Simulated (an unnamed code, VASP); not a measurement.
Two plane-wave programs on N

INCAR

```
PREC = Accurate
ENCUT = 1330
EDIFF = 1E-6
ISMEAR = -1
SIGMA = 0.05
LREAL = F
LASPH = T
NELM = 120
ALGO = Normal
ISIF = 2
LWAVE = F
LCHARG = F
NBANDS = 30
GGA_COMPAT = F
```

Contents of KPOINTS:

```
regular mesh
0
Gamma
  5 5 5
```

POSCAR

```
N
1.0
    5.5605176600      0.0000000000      0.0000000000
    0.0000000000      5.5605176600      0.0000000000
    0.0000000000      0.0000000000      5.5605176600
N
8
Direct
    0.0573973300      0.4426026700      0.5573973300
    0.4426026700      0.5573973300      0.0573973300
    0.5573973300      0.0573973300      0.4426026700
    0.9426026700      0.9426026700      0.9426026700
    0.9426026700      0.5573973300      0.4426026700
    0.5573973300      0.4426026700      0.9426026700
    0.4426026700      0.9426026700      0.5573973300
    0.0573973300      0.0573973300      0.0573973300
```

Contents of input.yaml:

```yaml
crystal:
  lattice:
    - [5.56051766, 0.0, 0.0]
    - [0.0, 5.56051766, 0.0]
    - [0.0, 0.0, 5.56051766]
  atoms:
    - { symbol: "N", position: [0.05739733, 0.44260267, 0.55739733] }
    - { symbol: "N", position: [0.44260267, 0.55739733, 0.05739733] }
    - { symbol: "N", position: [0.55739733, 0.05739733, 0.44260267] }
    - { symbol: "N", position: [0.94260267, 0.94260267, 0.94260267] }
    - { symbol: "N", position: [0.94260267, 0.55739733, 0.44260267] }
    - { symbol: "N", position: [0.55739733, 0.44260267, 0.94260267] }
    - { symbol: "N", position: [0.44260267, 0.94260267, 0.55739733] }
    - { symbol: "N", position: [0.05739733, 0.05739733, 0.05739733] }
hamiltonian:
  xc: lda
  pseudopotentials: { kind: paw }
kpoints:
  mp_grid: { grid: [5, 5, 5] }
  band_path:
    path:
      - [[0.0, 0.0, 0.0], [0.0, 0.5, 0.0], [0.5, 0.5, 0.0], [0.0, 0.0, 0.0], [0.5, 0.5, 0.5], [0.0, 0.5, 0.0]]
      - [[0.5, 0.5, 0.0], [0.5, 0.5, 0.5]]
    npoints: 10
scf:
  occupations: { method: fermi_dirac, width: 0.05 }
  n_extra_bands: 20
output:
  forces: true
  stress: true
  eigenvalues: true
  fatbands: true
```

Alike in both runs: functional LDA; k mesh 5 × 5 × 5; occupations fermi-dirac, width 0.05 eV; no spin polarisation.

|  | VASP | unnamed code |
| --- | --- | --- |
| version | VASP 6.6.1 | unnamed code |
| potentials or method | VASP PAW LDA potentials, release 64 (N_h) | unnamed-code PAW |
| plane-wave cutoff (eV) | 1330 | 420 |
| valence electrons in the cell | 40 | 40 |
| task | single point | band structure |

The unnamed code gave:

```
gap on the k mesh at the Fermi level (eV) : 7.10
least direct gap on the mesh (eV)         : 7.13
pressure (GPa)                            : -2.9
rms of the force components (eV/Å)        : 0.983
```

Question: What did VASP give for the same quantities?

Answer: gap on the k mesh at the Fermi level (eV): 7.09; least direct gap on the mesh (eV): 7.12; pressure (GPa): -2.6; rms of the force components (eV/Å): 0.834.

LDA's correlation is that of Perdew and Zunger in VASP and of Perdew and Wang (1992) in the unnamed code. Atom by atom the forces differ by 0.150 eV/Å (rms over components).

Time and hardware:

- unnamed code: 4.3 s of wall time on 4 threads of an Intel Xeon Platinum 8259CL (Skylake/Cascade Lake), started by `dft run input.yaml --threads 4 --pin off --max-ram 11264MiB --backend cpu --events-out ev --progress --plain --runs-dir out`.

Each run was timed once on a host shared with other jobs, which can slow it. A time includes anything else that the run computed. The unnamed code was a development build.
